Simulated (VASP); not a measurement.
# W (a cell with a defect) in VASP: single point with PBE+D3(BJ)

Aim: the single point of W (a cell with a defect) with PBE+D3(BJ).

Program: VASP 6.6.1. These are calculated values, not measurements. Logs are shortened: lines on timing, memory, paths and dates and some standing lists are left out, and cuts for length are marked.

## Step 1: The cell of the first run

The cell holds a defect, 15 atoms: a = 6.320 Å, b = 6.320 Å, c = 6.320 Å, α = 90.00°, β = 90.00°, γ = 90.00°.

## Step 2: Single point, PBE+D3(BJ)

The input, INCAR:

```
PREC = Accurate
ENCUT = 520
EDIFF = 1E-7
ISMEAR = 0
SIGMA = 0.1
LREAL = Auto
LASPH = T
NELM = 80
ALGO = Normal
ISIF = 2
LWAVE = F
LCHARG = T
GGA = PE
IVDW = 12
LELF = T
LVHAR = T
NBANDS = 118
```

The input, KPOINTS:

```
regular mesh
0
Gamma
  3 3 3
```

The input, POSCAR:

```
W
1.0
    6.3200000000      0.0000000000      0.0000000000
    0.0000000000      6.3200000000      0.0000000000
    0.0000000000      0.0000000000      6.3200000000
W
15
Direct
    0.0016028481     -0.0024094937     -0.0008177215
    0.4966462025     -0.0025238924     -0.0008185127
    0.0017305380      0.5026299051     -0.0008764241
    0.0018215190     -0.0025363924      0.5042875000
    0.2491566456      0.2500520570      0.2516814873
    0.4967618671      0.5025878165     -0.0007718354
    0.4966871835     -0.0024299051      0.5041909810
    0.7491490506      0.2500617089      0.2517147152
    0.0015924051      0.5025352848      0.5041865506
    0.2491316456      0.7500488924      0.2516685127
    0.2491697785      0.2500718354      0.7517069620
    0.4965857595      0.5026267405      0.5042433544
    0.7491822785      0.7500446203      0.2517090190
    0.7491814873      0.2500585443      0.7517109177
    0.7491992089      0.7500724684      0.7517262658
```

Potentials or basis: VASP PAW PBE potentials, release 64 (W_sv).

Run with:

```bash
cat potpaw_PBE.64/W_sv/POTCAR > POTCAR
mpirun -np 1 vasp_std > vasp.out
```

OUTCAR:

```text
PREC = Accurate
   ENCUT = 520
   EDIFF = 1E-7
   ISMEAR = 0
   LREAL = Auto
   LASPH = T
   NELM = 80
   ISIF = 2
   GGA = PE
   IVDW = 12
 IVDW          = 12

 ion  position               nearest neighbor table
   1  0.002  0.998  0.999-  15 2.73  11 2.73  10 2.73  14 2.75  13 2.75   5 2.75   8 2.76   4 3.13
                             3 3.13   2 3.13   2 3.19   3 3.19   4 3.19
   2  0.497  0.997  0.999-  15 2.73  10 2.73  11 2.73  13 2.75   5 2.75  14 2.75   8 2.76   6 3.13
                             7 3.13   1 3.13   1 3.19   7 3.19   6 3.19
   3  0.002  0.503  0.999-  10 2.73  15 2.73  11 2.73  14 2.75  13 2.75   5 2.75   8 2.76   9 3.13
                             1 3.13   6 3.13   6 3.19   1 3.19   9 3.19
   4  0.002  0.997  0.504-  10 2.73  11 2.73  15 2.73   5 2.75  13 2.75  14 2.75   8 2.77   7 3.13
                             1 3.13   9 3.13   9 3.19   1 3.19   7 3.19
   5  0.249  0.250  0.252-   1 2.75   7 2.75   4 2.75   9 2.75   3 2.75   2 2.75  12 2.75   6 2.75
                            11 3.16   8 3.16  10 3.16  10 3.16   8 3.16  11 3.16
   6  0.497  0.503  0.999-  15 2.73  10 2.73  11 2.73  13 2.75  14 2.75   5 2.75   8 2.76   2 3.13
                            12 3.13   3 3.13   3 3.19  12 3.19   2 3.19
   7  0.497  0.998  0.504-  11 2.73  15 2.73  10 2.73  13 2.75  14 2.75   5 2.75   8 2.76   4 3.13
                            12 3.13   2 3.13   2 3.19  12 3.19   4 3.19
   8  0.749  0.250  0.252-   9 2.76   6 2.76   7 2.76   1 2.76   2 2.76  12 2.76   3 2.76   4 2.77
                            13 3.16   5 3.16  14 3.16  14 3.16   5 3.16  13 3.16
   9  0.002  0.503  0.504-  15 2.73  11 2.73  10 2.73  13 2.75  14 2.75   5 2.75   8 2.76   4 3.13
                             3 3.13  12 3.13  12 3.19   3 3.19   4 3.19
  10  0.249  0.750  0.252-   4 2.73   3 2.73   2 2.73  12 2.73   6 2.73   1 2.73   9 2.73   7 2.73
                            13 3.16   5 3.16   5 3.16  13 3.16
  11  0.249  0.250  0.752-   4 2.73   3 2.73  12 2.73   1 2.73   7 2.73   2 2.73   9 2.73   6 2.73
                             5 3.16  14 3.16  14 3.16   5 3.16
  12  0.497  0.503  0.504-  11 2.73  10 2.73  15 2.73  13 2.75   5 2.75  14 2.75   8 2.76   7 3.13
                             6 3.13   9 3.13   9 3.19   6 3.19   7 3.19
  13  0.749  0.750  0.252-   6 2.75   9 2.75   1 2.75   2 2.75   7 2.75   3 2.75  12 2.75   4 2.75
                            10 3.16  15 3.16   8 3.16   8 3.16  15 3.16  10 3.16
  14  0.749  0.250  0.752-   1 2.75   9 2.75   6 2.75   7 2.75   3 2.75   2 2.75  12 2.75   4 2.75
                            15 3.16  11 3.16   8 3.16   8 3.16  11 3.16  15 3.16
  15  0.749  0.750  0.752-   3 2.73   1 2.73   2 2.73   6 2.73   4 2.73   9 2.73  12 2.73   7 2.73
                            13 3.16  14 3.16  14 3.16  13 3.16

  LATTYP: Found a simple cubic cell.
 ALAT       =     6.3200000000

  Lattice vectors:

 A1 = (   6.3200000000,   0.0000000000,   0.0000000000)
 A2 = (   0.0000000000,   6.3200000000,   0.0000000000)
 A3 = (   0.0000000000,   0.0000000000,   6.3200000000)

Analysis of symmetry for initial positions (statically):
=====================================================================
[... 167 lines left out ...]
   IVDW    =    12    specifies the selected vdW correction
   LEPSILON=     F    determine dielectric tensor
   LRPA    =     F    only Hartree local field effects (RPA)
 non-spin polarized calculation
 Gauss-broadening in eV      SIGMA  =   0.10
  energy-cutoff  :      520.00
  volume of cell :      252.44
 maximum number of plane-waves:      6859
   NGX = 23   NGY = 23   NGZ = 23

 number of electron     210.0000002 magnetization

 Free energy of the ion-electron system (eV)
  ---------------------------------------------------
  ext. energy  EPLUGINS =         0.00000000
  ---------------------------------------------------
  free energy    TOTEN  =      -190.84563877 eV

  energy without entropy =     -190.77397482  energy(sigma->0) =     -190.80980679

 E-fermi :  10.2404     XC(G=0): -13.2204

 val. band max:       10.1858673467   @ k =   0.0000   0.0000   0.0000
 cond. band min:      10.2536335975   @ k =  -0.3333   0.0000   0.3333
 fundamental gap:      0.0677662508
 Fermi energy:        10.2403648623

 k-point     1 :       0.0000    0.0000    0.0000
  band No.  band energies     occupation
      1     -63.6467      2.00000
      2     -63.5735      2.00000
      3     -63.5735      2.00000
      4     -63.5734      2.00000
      5     -63.5642      2.00000
      6     -63.5642      2.00000
[... 1669 lines left out ...]
    116      12.6344      0.00000
    117      12.6510      0.00000
 [bands above 117 left out]

------------------------ aborting loop because EDIFF is reached ----------------------------------------

 Edisp (eV)   -9.80578

 E8    (eV) :    -5.0261

  FORCE on cell =-STRESS in cart. coord.  units (eV):
  Direction    XX          YY          ZZ          XY          YZ          ZX
  --------------------------------------------------------------------------------------
  -------------------------------------------------------------------------------------
  Total     -10.24706   -10.24933   -10.24070     0.00266     0.00429    -0.00957
  in kB     -65.03671   -65.05112   -64.99637     0.01686     0.02723    -0.06071
  external pressure =      -65.03 kB  Pullay stress =        0.00 kB

 VOLUME and BASIS-vectors are now :
 -----------------------------------------------------------------------------
  energy-cutoff  :      520.00
  volume of cell :      252.44
      direct lattice vectors                 reciprocal lattice vectors
     6.320000000  0.000000000  0.000000000     0.158227848  0.000000000  0.000000000
     0.000000000  6.320000000  0.000000000     0.000000000  0.158227848  0.000000000
     0.000000000  0.000000000  6.320000000     0.000000000  0.000000000  0.158227848

 POSITION                                       TOTAL-FORCE (eV/Angst)
 -----------------------------------------------------------------------------------
      0.01013      6.30477      6.31483         0.013248     -0.006651     -0.002451
      3.13880      6.30405      6.31483        -0.009490     -0.003696     -0.009025
      0.01094      3.17662      6.31446         0.008972      0.004771     -0.004557
      0.01151      6.30397      3.18710        -0.001055     -0.003024      0.005017
      1.57467      1.58033      1.59063         0.001221      0.000672      0.000500
      3.13954      3.17636      6.31512        -0.015272      0.003683     -0.009134
      3.13906      6.30464      3.18649        -0.007502     -0.006474      0.007615
      4.73462      1.58039      1.59084         0.002649     -0.001861      0.000369
      0.01006      3.17602      3.18646         0.012267      0.006043      0.006430
      1.57451      4.74031      1.59055         0.004405      0.000357      0.001618
      1.57475      1.58045      4.75079         0.002422     -0.000629     -0.000050
      3.13842      3.17660      3.18682        -0.006361      0.005769      0.009084
      4.73483      4.74028      1.59080        -0.001198      0.002600      0.001271
      4.73483      1.58037      4.75081        -0.001937     -0.000021     -0.002241
      4.73494      4.74046      4.75091        -0.002368     -0.001542     -0.004446
 -----------------------------------------------------------------------------------
    total drift:                                0.000333     -0.001633     -0.012322

  FREE ENERGIE OF THE ION-ELECTRON SYSTEM (eV)
  ---------------------------------------------------
  free  energy   TOTEN  =      -200.6514171512 eV

  energy  without entropy=     -200.5797531993  energy(sigma->0) =     -200.61558518
```

OSZICAR:

```text
N       E                     dE             d eps       ncg     rms          rms(c)
DAV:   1     0.321880351469E+04    0.32188E+04   -0.12032E+05  3320   0.210E+03
DAV:   2     0.712010347690E+02   -0.31476E+04   -0.30976E+04  3304   0.706E+02
DAV:   3    -0.183911331523E+03   -0.25511E+03   -0.24156E+03  3876   0.172E+02
DAV:   4    -0.199380833506E+03   -0.15470E+02   -0.14721E+02  3904   0.337E+01
DAV:   5    -0.200051596543E+03   -0.67076E+00   -0.65966E+00  4000   0.632E+00    0.767E+01
DAV:   6    -0.192770196265E+03    0.72814E+01   -0.13330E+01  3834   0.169E+01    0.307E+01
DAV:   7    -0.191331708873E+03    0.14385E+01   -0.10664E+01  3834   0.153E+01    0.574E+00
DAV:   8    -0.190876631452E+03    0.45508E+00   -0.29630E+00  4012   0.811E+00    0.171E+00
DAV:   9    -0.190850051899E+03    0.26580E-01   -0.20819E-01  3992   0.220E+00    0.755E-01
DAV:  10    -0.190845754137E+03    0.42978E-02   -0.35887E-02  4186   0.116E+00    0.329E-01
DAV:  11    -0.190845671954E+03    0.82183E-04   -0.44650E-03  4160   0.388E-01    0.161E-01
DAV:  12    -0.190845675182E+03   -0.32280E-05   -0.73743E-04  4328   0.143E-01    0.525E-02
DAV:  13    -0.190845650468E+03    0.24715E-04   -0.22611E-04  4184   0.894E-02    0.216E-02
DAV:  14    -0.190845646255E+03    0.42125E-05   -0.25876E-05  4128   0.303E-02    0.166E-02
DAV:  15    -0.190845641520E+03    0.47351E-05   -0.78833E-06  4200   0.185E-02    0.730E-03
DAV:  16    -0.190845638750E+03    0.27704E-05   -0.11961E-06  3952   0.636E-03    0.147E-03
DAV:  17    -0.190845638769E+03   -0.19329E-07   -0.14212E-07  2256   0.258E-03
   1 F= -.20065142E+03 E0= -.20061559E+03  d E =-.716640E-01
```

stdout:

```text
POSCAR found type information on POSCAR W
 POSCAR found :  1 types and      15 ions
 scaLAPACK will be used
 LDA part: xc-table for (Slater+PW92), standard interpolation
 POSCAR, INCAR and KPOINTS ok, starting setup
 FFT: planning ... GRIDC
 FFT: planning ... GRID_SOFT
 FFT: planning ... GRID
 WAVECAR not read
 entering main loop
```

Run time: 11 min. Hardware: 1 thread of Intel Xeon (Emerald Rapids), shared host; peak memory 0.47 GiB.

What came out:

| Quantity | Value |
| --- | --- |
| Free energy | -200.6514 eV |
| Pressure | -6.5 GPa |
| Largest force | 0.018 eV/Å |
| Band gap on the k mesh | zero (bands 105 and 106 overlap by 0.01 eV) |
| Dispersion energy per atom | -0.654 eV |

Forces in eV/Å, atoms in the order of the input:
```
W    0.013 -0.007 -0.002
W   -0.009 -0.004 -0.009
W    0.009  0.005 -0.005
W   -0.001 -0.003  0.005
W    0.001  0.001  0.001
W   -0.015  0.004 -0.009
W   -0.008 -0.006  0.008
W    0.003 -0.002  0.000
W    0.012  0.006  0.006
W    0.004  0.000  0.002
W    0.002 -0.001  0.000
W   -0.006  0.006  0.009
W   -0.001  0.003  0.001
W   -0.002  0.000 -0.002
W   -0.002 -0.002 -0.004
```

Levels at points of the mesh, in eV from the Fermi level:
| k point | band 102 | band 103 | band 104 | band 105 | band 106 | band 107 | band 108 | band 109 |
| --- | --- | --- | --- | --- | --- | --- | --- | --- |
| (0.00, 0.00, 0.00) | -0.14 | -0.05 | -0.05 | -0.05 | 1.07 | 1.07 | 1.07 | 1.13 |

Caveat: spin-orbit coupling is left out, which moves the levels of the heavy elements.

The gap in the log of VASP goes by the Fermi energy; the results here count the filled bands.